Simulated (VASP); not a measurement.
Input of a VASP 6.6.1 run:

File POSCAR:

```
CaO
1.0
    0.0000000000      2.2544163687      2.3975501103
    2.2544163687      0.0000000000      2.3975501103
    2.2544163687      2.2544163687      0.0000000000
Ca O
1 1
Direct
    0.0000000000      0.0000000000      0.0000000000
    0.5000000000      0.5000000000      0.5000000000
```

Contents of INCAR.step1:

```
PREC = Accurate ; ENCUT = 1480
ISMEAR = 0 ; SIGMA = 0.01
LREAL = False ; LASPH = True
NELM = 120 ; NBANDS = 15
GGA = PE ; ALGO = Normal
EDIFF = 1E-5 ; LWAVE = True
LCHARG = False ; GGA_COMPAT = False
```

The input INCAR.step2:

```
PREC = Accurate ; ENCUT = 1480
EDIFF = 1E-6 ; ISMEAR = 0
SIGMA = 0.01 ; LREAL = False
LASPH = True ; NELM = 120
ALGO = Normal ; ISIF = 2
LWAVE = False ; LCHARG = False
METAGGA = R2SCAN ; LMIXTAU = True
NBANDS = 15 ; ISTART = 1
GGA_COMPAT = False
```

Contents of KPOINTS:

```
Automatic mesh
0
Gamma
  10 10 10
```

Potentials or basis: VASP PAW PBE potentials, release 64 (Ca_sv, O_h).

Launch:

```console
$ cat potpaw_PBE.64/Ca_sv/POTCAR potpaw_PBE.64/O_h/POTCAR > POTCAR
$ cp INCAR.step1 INCAR
$ mpirun -np 1 vasp_std > vasp.out
$ cp INCAR.step2 INCAR
$ mpirun -np 1 vasp_std > vasp.out
```

What does it give for the pressure?

21.9 GPa.

Estimate the band gap on the k mesh.

3.98 eV (least direct gap 4.32 eV).

Stress tensor (GPa, compression positive):
```
28.25  0.00  0.00
 0.00 28.25  0.00
 0.00  0.00  9.16
```

Caveat: the cell differs from its parent crystal (biaxial xy strain -6.0%); the stress differs along the axes, from 9 to 28 GPa; the PAW data sets were made with another functional, which shifts forces and pressure a little. A k mesh can miss the band edges.

The r2SCAN single point behind this (2 atoms in its input) needed 7 min of wall time on one MPI rank of Intel Xeon Platinum 8488C (Sapphire Rapids). The host was shared with other jobs, which can slow a run.
